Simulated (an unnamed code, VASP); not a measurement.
## One calculation of NbAs, two programs

```
Nb As
1.0
    -1.72585    1.72585    5.84000
     1.72585   -1.72585    5.84000
     1.72585    1.72585   -5.84000
Nb As
2 2
Cartesian
  0.0000 1.7259 0.0000
  0.0000 0.0000 8.7600
  0.0000 1.7259 4.8589
  0.0000 0.0000 1.9389
```

Alike in both runs: task single point; functional r2SCAN; k mesh 11 × 11 × 11; occupations fermi-dirac, width 0.05 eV; no spin polarisation.

|  | VASP | unnamed code |
| --- | --- | --- |
| version | VASP 6.6.1 | unnamed code |
| potentials or method | VASP PAW PBE potentials, release 64 (Nb_sv, As) | unnamed-code PAW |
| plane-wave cutoff (eV) | 520 | 500 |
| valence electrons in the cell | 36 | 56 |

The unnamed code gave:

- gap on the k mesh at the Fermi level (eV): none
- pressure (GPa): 2.0
- traceless stress, the component that is largest in VASP (GPa): 1.07
- rms of the force components (eV/Å): 0.162

Question: What did VASP give for the same quantities?

Answer: gap on the k mesh at the Fermi level (eV): none; pressure (GPa): 1.9; traceless stress, the component that is largest in VASP (GPa): 1.05; rms of the force components (eV/Å): 0.162.

VASP's potentials were made for PBE, not for r2SCAN. Atom by atom the forces differ by 0.000 eV/Å (rms over components). A gap of «none» marks a metal or a gap that the smearing closes. VASP's potentials hold 36 valence electrons a cell and the unnamed code's 56, so a difference there can come from the potentials and not from the codes.

Time and hardware:

- unnamed code: 114 s of wall time on 2 threads of an Intel Xeon at 2.5 GHz (Skylake/Cascade Lake), started by `dft run input.yaml --threads 2 --pin off --max-ram 5632MiB --backend cpu --events-out ev --progress --plain --runs-dir out`.

Each time is that of a single run on a shared host, so it is rough. A run may also have computed things that aren't shown. The unnamed code was a development build.
